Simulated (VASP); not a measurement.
AsH3, 4 atoms in the cell. The cell holds a molecule in a box, 4 atoms: a = 12.557 Å, b = 13.057 Å, c = 13.557 Å, α = 90.00°, β = 90.00°, γ = 90.00°. 

```yaml
Program: VASP 6.6.1
Task: single point
Functional: revPBE
Dispersion: D3(BJ)
Potentials_or_basis: VASP PAW PBE potentials, release 64 (As_d, H)
Cutoff: 400 eV
k_mesh: 1 × 1 × 1
Occupations: gaussian, width 0.005 eV
Spin: no spin polarisation
Dipole_correction: no
Further_INCAR_settings: ALGO = Normal; EDIFF = 1e-06; NBANDS = 17; NELMDL = -8
```

Potentials or basis: VASP PAW PBE potentials, release 64 (As_d, H).

Launch:

```sh
$ cat potpaw_PBE.64/As_d/POTCAR potpaw_PBE.64/H/POTCAR > POTCAR
$ mpirun -np 1 vasp_gam > vasp.out
```

Hardware: 1 thread of AMD EPYC 9R45 96-Core Processor (Zen 5) (shared host).

Problem. Estimate the wall time of this run.

Solution. Run time: 61 s on 1 thread of AMD EPYC 9R45 96-Core Processor (Zen 5) (shared host), peak memory 1.1 GiB. Counts: scf iterations 25, k points 1.
